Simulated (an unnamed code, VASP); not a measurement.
## In3GaP2 in VASP and in the unnamed code

The input INCAR:

```
SYSTEM = In3GaP2
PREC = Accurate
ENCUT = 600
EDIFF = 1E-6
ISMEAR = 0
SIGMA = 0.1
LREAL = .False.
LASPH = .True.
NELM = 100
ALGO = Normal
ISIF = 3
LWAVE = .False.
LCHARG = .False.
GGA = PE
IBRION = 2
NSW = 90
EDIFFG = -0.04
```

The input KPOINTS:

```
Automatic mesh
0
Gamma
  4 4 4
  0 0 0
```

Contents of POSCAR:

```
In3GaP2
1.0
    5.4530959800      0.0000000000      0.0000000000
    0.0000000000      5.4530959800      0.0000000000
    0.0000000000      0.0000000000      4.3380685100
In Ga P
3 1 2
Direct
    0.5000000000      0.5000000000      0.5000000000
    0.5000000000      0.0000000000      0.0000000000
    0.0000000000      0.5000000000      0.0000000000
    0.0000000000      0.0000000000      0.5000000000
    0.5000000000      0.5000000000      0.0000000000
    0.0000000000      0.0000000000      0.0000000000
```

Input for the unnamed code:

```yaml
crystal:
  lattice:
    - [5.45309598, 0.0, 0.0]
    - [0.0, 5.45309598, 0.0]
    - [0.0, 0.0, 4.33806851]
  atoms:
    - { symbol: In, position: [0.5, 0.5, 0.5] }
    - { symbol: In, position: [0.5, 0.0, 0.0] }
    - { symbol: In, position: [0.0, 0.5, 0.0] }
    - { symbol: Ga, position: [0.0, 0.0, 0.5] }
    - { symbol: P, position: [0.5, 0.5, 0.0] }
    - { symbol: P, position: [0.0, 0.0, 0.0] }
basis:
  ecutwfc: 420
kpoints:
  mp_grid: { grid: [4, 4, 4] }
hamiltonian:
  xc: pbe
scf:
  occupations: { method: gaussian, width: 0.1 }
  lower_state_search: "off"
output:
  forces: true
  stress: true
  eigenvalues: true
relax:
  adjacent_minimum: "off"
  f_tol: 0.04
  max_steps: 70
  cell: { stress_tol: 0.4 }
```

Alike in both runs: task relaxation of cell and atoms; functional PBE; k mesh 4 × 4 × 4; occupations gaussian, width 0.1 eV; no spin polarisation.

|  | VASP | unnamed code |
| --- | --- | --- |
| version | VASP 6.6.1 | unnamed code |
| potentials or method | VASP PAW PBE potentials, release 64 (In_d, Ga_d, P), cutoff 600 eV | scalar-relativistic, plane waves, PAW |
| valence electrons in the cell | 62 | 62 |

VASP gave:

- gap on the k mesh at the Fermi level, each at its own relaxed structure (eV): none
- relaxed volume (Å³/atom): 26.04
- relaxed cell length with the largest relative difference (Å): 5.387

**Question.** What did the unnamed code give for the same quantities?

**Answer.** gap on the k mesh at the Fermi level, each at its own relaxed structure (eV): none; relaxed volume (Å³/atom): 26.10; relaxed cell length with the largest relative difference (Å): 5.393.

A gap of «none» marks a metal or a gap that the smearing closes.

The k mesh is coarse, so the values compare programs but aren't converged. Noted on VASP's run: the volume moved by over 15 %.

How long it took:

|  | VASP | unnamed code |
| --- | --- | --- |
| wall time | not given | 162 s |
| run on | 1 core | 1 thread |
| processor | Intel Xeon 6975P-C (Granite Rapids) | Intel Xeon at 2.5 GHz (Skylake/Cascade Lake) |
| launch command | `mpirun -np 1 vasp_std > vasp.out` | `dft run input.yaml --threads 1 --pin off --max-ram 2560MiB --backend cpu --events-out ev --progress --plain --runs-dir out` |

Each run was timed once on a shared host, so it is rough. The unnamed code's time covers its whole relaxation, of 11 steps. The unnamed code was a development build. These times show the scale of the cost.
